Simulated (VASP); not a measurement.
# Al2O3 (P6_3/mmc) in VASP: notebook

Al2O3 is run at these levels: PBE+D3(BJ); tasks: single point, relaxation of cell and atoms.

Program: VASP 6.6.1. These are calculated values, not measurements. Logs are shortened: lines on timing, memory, paths and dates and some standing lists are left out, and cuts for length are marked.

## (1) The cell of the first run

It takes space group P6_3/mmc (No. 194, hexagonal). Conventional cell: a = 2.961 Å, b = 2.961 Å, c = 14.091 Å, α = 90.00°, β = 90.00°, γ = 120.00°. Al (site symmetry 3m) has 6 O at 1.97 to 2.11 Å within 2.6 Å. O (site symmetry -3m) has 6 Al at 2.11 Å and 12 O at 2.80 to 2.96 Å within 3.0 Å. Within 3.0 Å of O (site symmetry 3m) lie 3 Al at 1.97 Å and 10 O at 2.61 to 2.96 Å.

## (2) Single point, PBE+D3(BJ)

File INCAR:

```
SYSTEM = Al2O3
  ALGO = Normal
  EDIFF = 1E-6
  ENCUT = 520
  GGA = PE
  ISIF = 2
  ISMEAR = 0
  IVDW = 12
  LASPH = .True.
  LCHARG = .False.
  LREAL = .False.
  LWAVE = .False.
  NBANDS = 35
  NELM = 80
  PREC = Accurate
  SIGMA = 0.1
```

File KPOINTS:

```
k-points
0
Gamma
  6 6 2
  0 0 0
```

File POSCAR:

```
Al2O3
1.0
    2.9613188200      0.0000000000      0.0000000000
   -1.4806594100      2.5645773300      0.0000000000
    0.0000000000      0.0000000000     14.0911052900
Al O
4 6
Direct
    0.6666666700      0.3333333300      0.0872558600
    0.3333333300      0.6666666700      0.9127441400
    0.3333333300      0.6666666700      0.5872558600
    0.6666666700      0.3333333300      0.4127441400
    0.0000000000      0.0000000000      0.0000000000
    0.3333333300      0.6666666700      0.1573883900
    0.6666666700      0.3333333300      0.8426116100
    0.0000000000      0.0000000000      0.5000000000
    0.6666666700      0.3333333300      0.6573883900
    0.3333333300      0.6666666700      0.3426116100
```

Potentials or basis: VASP PAW PBE potentials, release 64 (Al, O).

Run with:

```sh
$ cat potpaw_PBE.64/Al/POTCAR potpaw_PBE.64/O/POTCAR > POTCAR
$ mpirun -np 1 vasp_std > vasp.out
```

OUTCAR:

```text
SYSTEM = Al2O3
   EDIFF = 1E-6
   ENCUT = 520
   GGA = PE
   ISIF = 2
   ISMEAR = 0
   IVDW = 12
   LASPH = .True.
   LREAL = .False.
   NELM = 80
   PREC = Accurate
 IVDW          = 12

 ion  position               nearest neighbor table
   1  0.667  0.333  0.087-   6 1.97   6 1.97   6 1.97   5 2.11   5 2.11   5 2.11   2 3.00   2 3.00
                             2 3.00
   2  0.333  0.667  0.913-   7 1.97   7 1.97   7 1.97   5 2.11   5 2.11   5 2.11   1 3.00   1 3.00
                             1 3.00
   3  0.333  0.667  0.587-   9 1.97   9 1.97   9 1.97   8 2.11   8 2.11   8 2.11   4 3.00   4 3.00
                             4 3.00
   4  0.667  0.333  0.413-  10 1.97  10 1.97  10 1.97   8 2.11   8 2.11   8 2.11   3 3.00   3 3.00
                             3 3.00
   5  0.000  0.000  0.000-   1 2.11   2 2.11   1 2.11   2 2.11   1 2.11   2 2.11
   6  0.333  0.667  0.157-   1 1.97   1 1.97   1 1.97
   7  0.667  0.333  0.843-   2 1.97   2 1.97   2 1.97
   8  0.000  0.000  0.500-   3 2.11   4 2.11   4 2.11   3 2.11   4 2.11   3 2.11
   9  0.667  0.333  0.657-   3 1.97   3 1.97   3 1.97
  10  0.333  0.667  0.343-   4 1.97   4 1.97   4 1.97

  LATTYP: Found a hexagonal cell.
 ALAT       =     2.9613188200
 C/A-ratio  =     4.7583884568

  Lattice vectors:

 A1 = (   2.9613188200,   0.0000000000,   0.0000000000)
 A2 = (  -1.4806594100,   2.5645773300,   0.0000000000)
 A3 = (   0.0000000000,   0.0000000000,  14.0911052900)

Analysis of symmetry for initial positions (statically):
=====================================================================
 Subroutine PRICEL returns:
 Original cell was already a primitive cell.

 Routine SETGRP: Setting up the symmetry group for a
 hexagonal supercell.

 Subroutine GETGRP returns: Found 24 space group operations
 (whereof 12 operations were pure point group operations)
 out of a pool of 24 trial point group operations.

The static configuration has the point symmetry D_3d.
 The point group associated with its full space group is D_6h.

Analysis of symmetry for dynamics (positions and initial velocities):
=====================================================================
 Subroutine PRICEL returns:
 Original cell was already a primitive cell.

 Routine SETGRP: Setting up the symmetry group for a
 hexagonal supercell.

 Subroutine GETGRP returns: Found 24 space group operations
 (whereof 12 operations were pure point group operations)
 out of a pool of 24 trial point group operations.

The dynamic configuration has the point symmetry D_3d.
 The point group associated with its full space group is D_6h.

 Subroutine INISYM returns: Found 24 space group operations
 (whereof 12 operations are pure point group operations),
 and found     1 'primitive' translations

----------------------------------------------------------------------------------------

                                     Primitive cell

  volume of cell :     107.0153

  direct lattice vectors                    reciprocal lattice vectors
     2.961318820  0.000000000  0.000000000     0.337687382  0.194963901  0.000000000
    -1.480659410  2.564577330  0.000000000     0.000000000  0.389927801  0.000000000
     0.000000000  0.000000000 14.091105290     0.000000000  0.000000000  0.070966754

  length of vectors
     2.961318820  2.961318823 14.091105290     0.389927802  0.389927801  0.070966754

  position of ions in fractional coordinates (direct lattice)
     0.666666670  0.333333330  0.087255860
     0.333333330  0.666666670  0.912744140
     0.333333330  0.666666670  0.587255860
     0.666666670  0.333333330  0.412744140
     0.000000000  0.000000000  0.000000000
     0.333333330  0.666666670  0.157388390
     0.666666670  0.333333330  0.842611610
     0.000000000  0.000000000  0.500000000
     0.666666670  0.333333330  0.657388390
     0.333333330  0.666666670  0.342611610

  ion indices of the primitive-cell ions
   primitive index   ion index
                 1           1
                 2           2
                 3           3
                 4           4
[... 48 lines left out ...]
   EFERMI_NEDOS =   21; number of points for ismear=-14 and -15
   IALGO  =     38    algorithm
   IMIX   =      4    mixing-type and parameters
     AMIX     =   0.40;   BMIX     =  1.00
     AMIX_MAG =   1.60;   BMIX_MAG =  1.00
  volume/ion in A,a.u.               =      10.70        72.22
  Fermi-wavevector in a.u.,A,eV,Ry     =   1.253160  2.368129 21.366729  1.570410
  Thomas-Fermi vector in A             =   2.387026
   LORBIT       =      0    0 simple, 1 ext, 2 COOP (PROOUT), +10 PAW based schemes
   GGA     = PE    functional components
   LHFCALC =     F    Hartree Fock is set to
   AEXX    =    0.0000 exact exchange contribution
   IVDW    =    12    specifies the selected vdW correction
   LEPSILON=     F    determine dielectric tensor
   LRPA    =     F    only Hartree local field effects (RPA)
 non-spin polarized calculation
 Gauss-broadening in eV      SIGMA  =   0.10
  energy-cutoff  :      520.00
  volume of cell :      107.02
 maximum number of plane-waves:      2945
 NGX is ok and might be reduce to    24
   NGX = 11   NGY = 11   NGZ = 53

 number of electron      48.0000009 magnetization

 Free energy of the ion-electron system (eV)
  ---------------------------------------------------
  ext. energy  EPLUGINS =         0.00000000
  ---------------------------------------------------
  free energy    TOTEN  =       -68.78557112 eV

  energy without entropy =      -68.78557112  energy(sigma->0) =      -68.78557112

 E-fermi :   4.7865     XC(G=0): -10.4208

 val. band max:        4.2718450380   @ k =   0.5000  -0.0000   0.0000
 cond. band min:       6.1365989539   @ k =   0.0000   0.0000   0.0000
 fundamental gap:      1.8647539160
 Fermi energy:         4.7864676970

 k-point     1 :       0.0000    0.0000    0.0000
  band No.  band energies     occupation
      1     -16.7825      2.00000
      2     -16.7796      2.00000
      3     -12.6809      2.00000
      4     -12.4784      2.00000
      5     -12.3457      2.00000
      6     -12.1283      2.00000
[... 27 lines left out ...]
     34      14.8994      0.00000
     35      15.4263      0.00000
[... 463 lines left out ...]
      5     -11.4310      2.00000
      6     -11.4310      2.00000
[... 27 lines left out ...]
     34      13.0808      0.00000
     35      15.6370      0.00000

------------------------ aborting loop because EDIFF is reached ----------------------------------------

 Edisp (eV)   -1.87261

 E8    (eV) :    -0.7059

  FORCE on cell =-STRESS in cart. coord.  units (eV):
  Direction    XX          YY          ZZ          XY          YZ          ZX
  --------------------------------------------------------------------------------------
  -------------------------------------------------------------------------------------
  Total     -13.39758   -13.39758    -9.33008     0.00000     0.00000     0.00000
  in kB    -200.58156  -200.58156  -139.68498     0.00000     0.00000     0.00000
  external pressure =     -180.28 kB  Pullay stress =        0.00 kB

 VOLUME and BASIS-vectors are now :
 -----------------------------------------------------------------------------
  energy-cutoff  :      520.00
  volume of cell :      107.02
      direct lattice vectors                 reciprocal lattice vectors
     2.961318820  0.000000000  0.000000000     0.337687382  0.194963901  0.000000000
    -1.480659410  2.564577330  0.000000000     0.000000000  0.389927801  0.000000000
     0.000000000  0.000000000 14.091105290     0.000000000  0.000000000  0.070966754

 POSITION                                       TOTAL-FORCE (eV/Angst)
 -----------------------------------------------------------------------------------
      1.48066      0.85486      1.22953        -0.000000     -0.000000      6.143411
     -0.00000      1.70972     12.86157        -0.000000     -0.000000     -6.143411
     -0.00000      1.70972      8.27508        -0.000000     -0.000000      6.143411
      1.48066      0.85486      5.81602        -0.000000     -0.000000     -6.143411
      0.00000      0.00000      0.00000        -0.000000     -0.000000      0.000000
     -0.00000      1.70972      2.21778         0.000000      0.000000     -4.913002
      1.48066      0.85486     11.87333        -0.000000     -0.000000      4.913002
      0.00000      0.00000      7.04555        -0.000000     -0.000000      0.000000
      1.48066      0.85486      9.26333        -0.000000      0.000000     -4.913002
     -0.00000      1.70972      4.82778        -0.000000      0.000000      4.913002
 -----------------------------------------------------------------------------------
    total drift:                                0.000007     -0.000004      0.000013

  FREE ENERGIE OF THE ION-ELECTRON SYSTEM (eV)
  ---------------------------------------------------
  free  energy   TOTEN  =       -70.6581821969 eV

  energy  without entropy=      -70.6581821969  energy(sigma->0) =      -70.65818220
```

It took 81 s on 1 thread of Intel Xeon 8259CL, shared host; peak memory 0.25 GiB.

What came out:

| Item | Value |
| --- | --- |
| Free energy | -70.6582 eV |
| Pressure | -18.0 GPa |
| Largest force | 6.143 eV/Å |
| Band gap on the k mesh | 1.86 eV (least direct gap 1.94 eV) |
| Dispersion energy per atom | -0.187 eV |

Forces in eV/Å, atoms in the order of the input:
```
Al   0.000  0.000  6.143
Al   0.000  0.000 -6.143
Al   0.000  0.000  6.143
Al   0.000  0.000 -6.143
O    0.000  0.000  0.000
O    0.000  0.000 -4.913
O    0.000  0.000  4.913
O    0.000  0.000  0.000
O    0.000  0.000 -4.913
O    0.000  0.000  4.913
```

Stress tensor (GPa, compression positive):
```
-20.06   0.00   0.00
  0.00 -20.06   0.00
  0.00   0.00 -13.97
```

Caveat: the cell stands under tension; forces of over 1 eV/Å act on the atoms, so gaps and moduli don't describe the material at rest.

## (3) Single point, PBE+D3(BJ)

This run uses another cell than the first one, of 10.35 Å³/atom.

File INCAR:

```
SYSTEM = Al2O3
  PREC = Accurate
  ENCUT = 520
  EDIFF = 1E-6
  ISMEAR = 0
  SIGMA = 0.02
  LREAL = .False.
  LASPH = .True.
  NELM = 60
  ALGO = Normal
  ISIF = 2
  LWAVE = .False.
  LCHARG = .True.
  GGA = PE
  IVDW = 12
  LELF = .True.
  LVHAR = .True.
  NBANDS = 35
```

File KPOINTS:

```
regular mesh
0
Gamma
  9 9 2
  0 0 0
```

File POSCAR:

```
Al2O3
1.0
    2.8709369297      0.0000000000      0.0000000000
   -1.4354684649      2.4863043138      0.0000000000
    0.0000000000      0.0000000000     14.4983117575
Al O
4 6
Direct
    0.6666666667      0.3333333333      0.0943662781
    0.3333333333      0.6666666667      0.9056337219
    0.3333333333      0.6666666667      0.5943662781
    0.6666666667      0.3333333333      0.4056337219
    0.0000000000      0.0000000000      0.0000000000
    0.3333333333      0.6666666667      0.1415796647
    0.6666666667      0.3333333333      0.8584203353
    0.0000000000      0.0000000000      0.5000000000
    0.6666666667      0.3333333333      0.6415796647
    0.3333333333      0.6666666667      0.3584203353
```

Potentials or basis: VASP PAW PBE potentials, release 64 (Al, O).

Run with:

```sh
$ cat potpaw_PBE.64/Al/POTCAR potpaw_PBE.64/O/POTCAR > POTCAR
$ mpirun -np 1 vasp_std > vasp.out
```

It took 2.2 min on 1 thread of Intel Xeon 8259CL, shared host; peak memory 0.27 GiB.

Results (log left out):

```yaml
Free_energy: -74.8096 eV
Pressure: 0.1 GPa
Largest_force: 0.039 eV/Å
Band_gap_on_the_k_mesh: 4.75 eV (least direct gap 4.87 eV)
Dispersion_energy_per_atom: -0.195 eV
```

Forces on the atoms (eV/Å):
```
Al   0.000  0.000  0.039
Al   0.000  0.000 -0.039
Al   0.000  0.000  0.039
Al   0.000  0.000 -0.039
O    0.000  0.000  0.000
O    0.000  0.000 -0.029
O    0.000  0.000  0.029
O    0.000  0.000  0.000
O    0.000  0.000 -0.029
O    0.000  0.000  0.029
```

Stress tensor (GPa, compression positive):
```
 0.18  0.00  0.00
 0.00  0.18  0.00
 0.00  0.00 -0.21
```

Levels at points of the mesh, in eV from the valence-band top:
| k point | band 20 | band 21 | band 22 | band 23 | band 24 | band 25 | band 26 | band 27 | band 28 | band 29 |
| --- | --- | --- | --- | --- | --- | --- | --- | --- | --- | --- |
| (0.00, 0.00, 0.00) | -0.88 | -0.86 | -0.86 | -0.83 | -0.12 | 4.75 | 5.31 | 7.23 | 7.64 | 8.20 |
| (0.00, 0.00, 0.50) | -0.87 | -0.87 | -0.87 | -0.42 | -0.42 | 5.01 | 5.01 | 7.47 | 7.47 | 8.27 |

Caveat: an odd mesh through Γ misses points on the zone boundary, where band edges can lie.

## (4) Single point, PBE+D3(BJ)

This run uses another cell than the first one, of 10.35 Å³/atom.

File INCAR:

```
PREC = Accurate
ENCUT = 520
EDIFF = 1E-7
ISMEAR = 0
SIGMA = 0.02
LREAL = F
LASPH = T
NELM = 60
ALGO = Normal
ISIF = 2
LWAVE = F
LCHARG = F
GGA = PE
IVDW = 12
NBANDS = 35
```

File KPOINTS:

```
Automatic mesh
0
Gamma
  9 9 2
```

POSCAR is that of step 3.

Run with:

```sh
$ cat potpaw_PBE.64/Al/POTCAR potpaw_PBE.64/O/POTCAR > POTCAR
$ mpirun -np 1 vasp_std > vasp.out
```

Run time: 2.6 min. Hardware: 1 thread of Intel Xeon 8259CL, shared host; peak memory 0.27 GiB.

The run converged. Its results:

```
Free energy                : -74.8096 eV
Pressure                   : 0.1 GPa
Largest force              : 0.039 eV/Å
Band gap on the k mesh     : 4.75 eV (least direct gap 4.87 eV)
Dispersion energy per atom : -0.195 eV
```

Forces in eV/Å, atoms in the order of the input:
```
Al   0.000  0.000  0.039
Al   0.000  0.000 -0.039
Al   0.000  0.000  0.039
Al   0.000  0.000 -0.039
O    0.000  0.000  0.000
O    0.000  0.000 -0.029
O    0.000  0.000  0.029
O    0.000  0.000  0.000
O    0.000  0.000 -0.029
O    0.000  0.000  0.029
```

Stress tensor (GPa, compression positive):
```
 0.19  0.00  0.00
 0.00  0.19  0.00
 0.00  0.00 -0.20
```

Levels at points of the mesh, in eV from the valence-band top:
| k point | band 22 | band 23 | band 24 | band 25 | band 26 | band 27 |
| --- | --- | --- | --- | --- | --- | --- |
| (0.00, 0.00, 0.00) | -0.86 | -0.83 | -0.12 | 4.75 | 5.31 | 7.23 |
| (0.00, 0.00, 0.50) | -0.87 | -0.42 | -0.42 | 5.01 | 5.01 | 7.47 |

Caveat: an odd mesh through Γ misses points on the zone boundary, where band edges can lie.

## (5) Relaxation of cell and atoms, PBE+D3(BJ)

This run uses another cell than the first one, of 10.35 Å³/atom.

File INCAR:

```
SYSTEM = Al2O3
  PREC = Accurate
  ENCUT = 600
  EDIFF = 1E-6
  ISMEAR = 0
  SIGMA = 0.02
  LREAL = .False.
  LASPH = .True.
  NELM = 60
  ALGO = Normal
  ISIF = 3
  LWAVE = .False.
  LCHARG = .False.
  GGA = PE
  IVDW = 12
  IBRION = 2
  NSW = 100
  EDIFFG = -0.01
```

File KPOINTS:

```
Automatic mesh
0
Gamma
  9 9 2
  0 0 0
```

File POSCAR:

```
Al2O3
1.0
    2.8695200819      0.0000000000      0.0000000000
   -1.4347600410      2.4850772876      0.0000000000
    0.0000000000      0.0000000000     14.5091072294
Al O
4 6
Direct
    0.6666666667      0.3333333333      0.0942314724
    0.3333333333      0.6666666667      0.9057685276
    0.3333333333      0.6666666667      0.5942314724
    0.6666666667      0.3333333333      0.4057685276
    0.0000000000      0.0000000000      0.0000000000
    0.3333333333      0.6666666667      0.1415307248
    0.6666666667      0.3333333333      0.8584692752
    0.0000000000      0.0000000000      0.5000000000
    0.6666666667      0.3333333333      0.6415307248
    0.3333333333      0.6666666667      0.3584692752
```

Run with:

```sh
$ cat potpaw_PBE.64/Al/POTCAR potpaw_PBE.64/O/POTCAR > POTCAR
$ mpirun -np 1 vasp_std > vasp.out
```

Run time: 12 min. Hardware: 1 thread of Intel Xeon 8259CL, shared host; peak memory 0.31 GiB.

Results (log left out):

```
Free energy                           : -74.8297 eV
Relaxed volume                        : 10.27 Å³/atom
Relaxed cell                          : a = 2.871 Å, b = 2.871 Å, c = 14.388 Å, α = 90.00°, β = 90.00°, γ = 120.00°
Space group after relaxing (to 0.1 Å) : P6_3/mmc (No. 194)
Energy gained by relaxing             : 0.2 meV/atom
Ionic steps                           : 13
Pressure after relaxing               : 0.0 GPa
Largest force after relaxing          : 0.007 eV/Å
Band gap on the k mesh                : 4.74 eV (least direct gap 4.85 eV)
Dispersion energy per atom            : -0.196 eV
```

Forces in eV/Å, atoms in the order of the input:
```
Al   0.000  0.000 -0.002
Al   0.000  0.000  0.002
Al   0.000  0.000 -0.002
Al   0.000  0.000  0.002
O    0.000  0.000  0.000
O    0.000  0.000  0.007
O    0.000  0.000 -0.007
O    0.000  0.000  0.000
O    0.000  0.000  0.007
O    0.000  0.000 -0.007
```

The path:
| step | energy change (eV) | largest force (eV/Å) | pressure (GPa) | volume (Å³) |
| --- | --- | --- | --- | --- |
| 1 | 0.0000 | 0.0724 | -0.07 | 103.46 |
| 2 | -0.0004 | 0.0602 | 0.19 | 103.40 |
| 3 | -0.0006 | 0.0208 | 0.09 | 103.42 |
| 4 | -0.0008 | 0.0155 | -0.16 | 103.49 |
| 5 | -0.0008 | 0.0158 | -0.12 | 103.48 |
| 6 | -0.0009 | 0.0174 | -0.06 | 103.39 |
| 7 | -0.0010 | 0.0307 | 0.15 | 103.14 |
| 8 | -0.0011 | 0.0304 | 0.13 | 103.12 |
| 9 | -0.0012 | 0.0293 | 0.11 | 103.07 |
| 10 | -0.0014 | 0.0271 | 0.08 | 102.96 |
| 11 | -0.0016 | 0.0235 | 0.04 | 102.74 |
| 12 | -0.0016 | 0.0226 | 0.02 | 102.70 |
| 13 | -0.0017 | 0.0069 | 0.05 | 102.72 |

Final structure:
```xyz
10
Lattice="2.8712 0.0000 0.0000 -1.4356 2.4865 0.0000 0.0000 0.0000 14.3879" Properties=species:S:1:pos:R:3 pbc="T T T"
Al    1.4356    0.8288    1.3673
Al    0.0000    1.6577   13.0206
Al    0.0000    1.6577    8.5613
Al    1.4356    0.8288    5.8266
O     2.8712    0.0000    0.0000
O     0.0000    1.6577    2.0489
O     1.4356    0.8288   12.3390
O     2.8712    0.0000    7.1940
O     1.4356    0.8288    9.2429
O     0.0000    1.6577    5.1450
```

Levels at points of the mesh, in eV from the valence-band top:
```csv
k point,band 22,band 23,band 24,band 25,band 26,band 27
"(0.00, 0.00, 0.00)",-0.88,-0.88,-0.11,4.74,5.32,7.21
"(0.00, 0.00, 0.50)",-0.89,-0.43,-0.43,5.01,5.01,7.46
```

Caveat: an odd mesh through Γ misses points on the zone boundary, where band edges can lie.

## (6) Overview

| task | cell | k mesh | cutoff (eV) | smearing | gap on the mesh (eV) | pressure (GPa) | largest force (eV/Å) |
| --- | --- | --- | --- | --- | --- | --- | --- |
| single point | a = 2.961, b = 2.961, c = 14.091 Å, angles 90.0, 90.0, 120.0°, 10 atoms, atomic positions A | 6 × 6 × 2 | 520 | gaussian 0.1 eV | 1.86 | -18.0 | 6.14 |
| single point | a = 2.871, b = 2.871, c = 14.498 Å, angles 90.0, 90.0, 120.0°, 10 atoms, atomic positions B | 9 × 9 × 2 | 520 | gaussian 0.02 eV | 4.75 | 0.1 | 0.04 |
| relaxation of cell and atoms | relaxed from a = 2.870, b = 2.870, c = 14.509 Å, angles 90.0, 90.0, 120.0°, 10 atoms, atomic positions B | 9 × 9 × 2 | 600 | gaussian 0.02 eV | 4.74 | 0.0 | 0.01 |

Alike in all rows: level PBE+D3(BJ); potentials or basis VASP PAW PBE potentials, release 64 (Al, O); no spin polarisation.

Caveats: an odd mesh through Γ misses points on the zone boundary, where band edges can lie (at least some runs); the cell stands under tension (at least some runs); forces of over 1 eV/Å act on the atoms, so gaps and moduli don't describe the material at rest (at least some runs).

Total energies depend on the potentials used, so only differences within one code and one set of settings carry meaning.
